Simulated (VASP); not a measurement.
A run of VASP 6.6.1 is set up as follows.

File INCAR:

```
SYSTEM = Cd48HSe48
ALGO     = Normal         ! electronic algorithm
EDIFF    = 1E-6           ! SCF threshold, eV
ENCUT    = 400            ! plane-wave cutoff, eV
GGA      = PS             ! functional
GGA_COMPAT= .False.      
ISIF     = 2              ! what is computed and relaxed
ISMEAR   = -1             ! smearing method
ISYM     = -1           
KPAR     = 1            
LASPH    = .True.         ! aspherical terms in the spheres
LCHARG   = .False.        ! write CHGCAR
LREAL    = Auto         
LWAVE    = .False.        ! write WAVECAR
NBANDS   = 486            ! bands
NELECT   = 866.0        
NELM     = 120            ! most SCF steps
PREC     = Accurate       ! precision mode
SIGMA    = 0.05           ! smearing width, eV
```

Contents of KPOINTS:

```
explicit points
1
Reciprocal
  0.25000000   0.25000000   0.25000000 1
```

POSCAR

```
Cd48HSe48
1.0
   12.9066740000      0.0000000000      0.0000000000
    0.0000000000     14.9033430000      0.0000000000
    0.0000000000      0.0000000000     14.0415350000
Cd Se H
48 48 1
Direct
    0.9997740000      0.1673390000      0.0028450000
    0.9976540000      0.1730710000      0.4984700000
    0.3338170000      0.1672760000      0.0030200000
    0.3361880000      0.1736030000      0.4983500000
    0.1669000000      0.4162120000      0.0047450000
    0.1683290000      0.4101340000      0.4957180000
    0.0021250000      0.6673730000      0.9980870000
    0.0047410000      0.6695050000      0.4996710000
    0.6667910000      0.1643630000      0.9986480000
    0.6667400000      0.1593370000      0.4994150000
    0.4994490000      0.4161090000      0.9984380000
    0.5316610000      0.4325620000      0.5070370000
    0.3310990000      0.6675920000      0.9979950000
    0.3277380000      0.6698790000      0.4998410000
    0.1667150000      0.9175700000      0.0004950000
    0.1666020000      0.9237270000      0.5005920000
    0.8342640000      0.4161800000      0.9985230000
    0.8064690000      0.4299220000      0.5055200000
    0.6668340000      0.6676980000      0.9977420000
    0.6662630000      0.6354780000      0.5074490000
    0.5000700000      0.9165280000      0.0026390000
    0.5051570000      0.9106290000      0.4978430000
    0.8334740000      0.9164860000      0.0025920000
    0.8285310000      0.9107990000      0.4978110000
    0.1668250000      0.0852860000      0.2515220000
    0.1665450000      0.0835120000      0.7510920000
    0.9987720000      0.3345500000      0.2585560000
    0.0021960000      0.3326660000      0.7505410000
    0.5000760000      0.0826120000      0.2520100000
    0.4998000000      0.0839670000      0.7494360000
    0.3354560000      0.3346350000      0.2592420000
    0.3305890000      0.3323610000      0.7506070000
    0.1668170000      0.5830180000      0.2514980000
    0.1666080000      0.5825500000      0.7477410000
    0.0007450000      0.8337380000      0.2509280000
    0.9991550000      0.8333200000      0.7491870000
    0.8334650000      0.0826490000      0.2519380000
    0.8334600000      0.0839770000      0.7494360000
    0.6668970000      0.3319360000      0.2434330000
    0.6663850000      0.3350000000      0.7508720000
    0.4989100000      0.5842620000      0.2423850000
    0.5014210000      0.5824730000      0.7510460000
    0.3326750000      0.8337630000      0.2510990000
    0.3339920000      0.8334160000      0.7491360000
    0.8345150000      0.5841580000      0.2427540000
    0.8315330000      0.5825000000      0.7504940000
    0.6667230000      0.8314010000      0.2582860000
    0.6666560000      0.8363800000      0.7503570000
    0.9992730000      0.1684350000      0.1906360000
    0.0005120000      0.1664190000      0.6875190000
    0.3344150000      0.1685970000      0.1908130000
    0.3327550000      0.1662040000      0.6874580000
    0.1672060000      0.4150320000      0.1923910000
    0.1665880000      0.4162130000      0.6855830000
    0.0029550000      0.6682180000      0.1853150000
    0.9991590000      0.6664950000      0.6878620000
    0.6668180000      0.1634600000      0.1858840000
    0.6666690000      0.1674200000      0.6878850000
    0.4991840000      0.4160850000      0.1857270000
    0.4976270000      0.4155340000      0.6922920000
    0.3304760000      0.6683990000      0.1851300000
    0.3340960000      0.6665570000      0.6879440000
    0.1667660000      0.9186950000      0.1883980000
    0.1665770000      0.9170170000      0.6886290000
    0.8348250000      0.4160430000      0.1858310000
    0.8351430000      0.4155060000      0.6917240000
    0.6668780000      0.6679720000      0.1849560000
    0.6664070000      0.6692820000      0.6925320000
    0.5013920000      0.9153960000      0.1903500000
    0.4997550000      0.9175300000      0.6867880000
    0.8321220000      0.9154210000      0.1903200000
    0.8335950000      0.9175650000      0.6867580000
    0.1669490000      0.0901590000      0.4392170000
    0.1667000000      0.0845370000      0.9393870000
    0.9888360000      0.3409350000      0.4447300000
    0.0016870000      0.3330460000      0.9387050000
    0.4977770000      0.0789080000      0.4395500000
    0.4985680000      0.0826460000      0.9378440000
    0.3477630000      0.3414850000      0.4452110000
    0.3318750000      0.3329040000      0.9386970000
    0.1664690000      0.5804750000      0.4387510000
    0.1666260000      0.5813090000      0.9361700000
    0.0026370000      0.8363030000      0.4385960000
    0.0000730000      0.8344430000      0.9374360000
    0.8357000000      0.0790110000      0.4394820000
    0.8348550000      0.0826380000      0.9378240000
    0.6674410000      0.3212180000      0.4290710000
    0.6668090000      0.3320370000      0.9389880000
    0.4887910000      0.5895480000      0.4279150000
    0.4990030000      0.5838050000      0.9390220000
    0.3306300000      0.8365850000      0.4387210000
    0.3332860000      0.8346300000      0.9373700000
    0.8435880000      0.5885440000      0.4284570000
    0.8342320000      0.5837010000      0.9386090000
    0.6668110000      0.8176160000      0.4443620000
    0.6666790000      0.8350810000      0.9382990000
    0.6660710000      0.4991230000      0.5470910000
```

Potentials or basis: VASP PAW PBE potentials, release 64 (Cd, Se, H).

Launch:

```sh
$ cat potpaw_PBE.64/Cd/POTCAR potpaw_PBE.64/Se/POTCAR potpaw_PBE.64/H/POTCAR > POTCAR
$ mpirun -np 4 vasp_std > vasp.out
```

(1) What does it give for the largest force?

Answers

(1) 0.037 eV/Å.

Caveat: the cell carries a net charge on a neutralising background, which shifts energy and pressure; the PAW data sets were made with another functional, which shifts forces and pressure a little.

The PBEsol single point behind this (97 atoms in its input) took 9.6 min on 4 MPI ranks of Intel Xeon Platinum 8259CL (Skylake/Cascade Lake). The host was shared with other jobs.
